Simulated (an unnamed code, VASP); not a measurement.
**SiO2: VASP beside the unnamed code**

```
Si O
1.0
     5.02082    0.00000    0.00000
    -2.51041    4.34816    0.00000
     0.00000    0.00000   11.01855
Si O
6 12
Cartesian
  -1.1961 2.0718 1.8364
  1.3143 2.2764 0.0000
  2.3923 0.0000 3.6728
  -1.1961 2.0718 7.3457
  1.3143 2.2764 5.5093
  2.3923 0.0000 9.1821
  -1.0719 3.2356 2.9687
  0.8277 3.6586 4.8051
  0.2442 1.8021 1.1323
  1.4385 1.1125 4.3770
  2.7546 2.5461 0.7042
  3.3381 0.6895 2.5406
  -1.0719 3.2356 8.4779
  0.8277 3.6586 10.3144
  0.2442 1.8021 6.6415
  1.4385 1.1125 9.8863
  2.7546 2.5461 6.2134
  3.3381 0.6895 8.0499
```

Alike in both runs: task single point; functional PBE; k mesh 2 × 2 × 1; occupations fermi-dirac, width 0.01 eV; no spin polarisation.

|  | VASP | unnamed code |
| --- | --- | --- |
| version | VASP 6.6.1 | unnamed code |
| potentials or method | VASP PAW PBE potentials, release 64 (Si, O), cutoff 600 eV | plane-wave PAW DFT |
| valence electrons in the cell | 96 | 96 |

```csv
,VASP,unnamed code,unnamed code less VASP
gap on the k mesh at the Fermi level (eV),5.69,5.70,+0.003
rms of the force components (eV/Å),0.007,0.004,-0.0033
```

The k mesh is coarse, so the values compare programs but aren't converged.

Time and hardware:

|  | VASP | unnamed code |
| --- | --- | --- |
| wall time | not given | 0.66 s |
| run on | 1 core | 8 threads |
| processor | Intel Xeon 8259CL | Arm Neoverse V2 |
| launch command | `mpirun -np 1 vasp_std > vasp.out` | `dft run input.yaml --threads 8 --pin off --max-ram 19783MiB --backend cpu --events-out ev --progress --plain --runs-dir out` |

Each run was timed once on a shared host, so it is rough. A time includes anything else that the run computed. The unnamed code was a development build.
